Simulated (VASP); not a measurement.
A run of VASP 6.6.1 is set up as follows.

File INCAR:

```
PREC = Accurate ; ENCUT = 400
EDIFF = 1E-6 ; ISMEAR = 0
SIGMA = 0.02 ; LREAL = F
LASPH = T ; NELM = 120
ALGO = Normal ; ISIF = 2
LWAVE = F ; LCHARG = F
LDIPOL = T ; IDIPOL = 3
DIPOL = 0.5 0.5 0.500 ; GGA = PE
IVDW = 12 ; NBANDS = 16
GGA_COMPAT = F ; NELMDL = -8
```

Contents of KPOINTS:

```
regular mesh
0
Gamma
  9 9 1
```

Contents of POSCAR:

```
InP
1.0
    4.2865326216      0.0000000000      0.0000000000
   -2.1432663108      3.7122461445      0.0000000000
    0.0000000000      0.0000000000     28.0000000000
In P
1 1
Direct
    0.3333333333      0.6666666667      0.5078912000
    0.6666666667      0.3333333333      0.4921088000
```

Potentials or basis: VASP PAW PBE potentials, release 64 (In_d, P).

Launch:

```bash
$ cat potpaw_PBE.64/In_d/POTCAR potpaw_PBE.64/P/POTCAR > POTCAR
$ mpirun -np 1 vasp_std > vasp.out
```

Task: What does it give for the largest force?

Result: 0.003 eV/Å.

Task: Estimate the dispersion energy per atom.

Result: -0.124 eV.

Forces in eV/Å, atoms in the order of the input:
```
In   0.000  0.000 -0.003
P    0.000  0.000  0.003
```

Caveat: the cell differs from its parent crystal (biaxial strain +0.020, then relaxed in part).

The PBE+D3(BJ) single point behind this (2 atoms in its input) needed 2.5 min of wall time on one MPI rank of Intel Xeon (Emerald Rapids). The host was shared, so the time is rough.
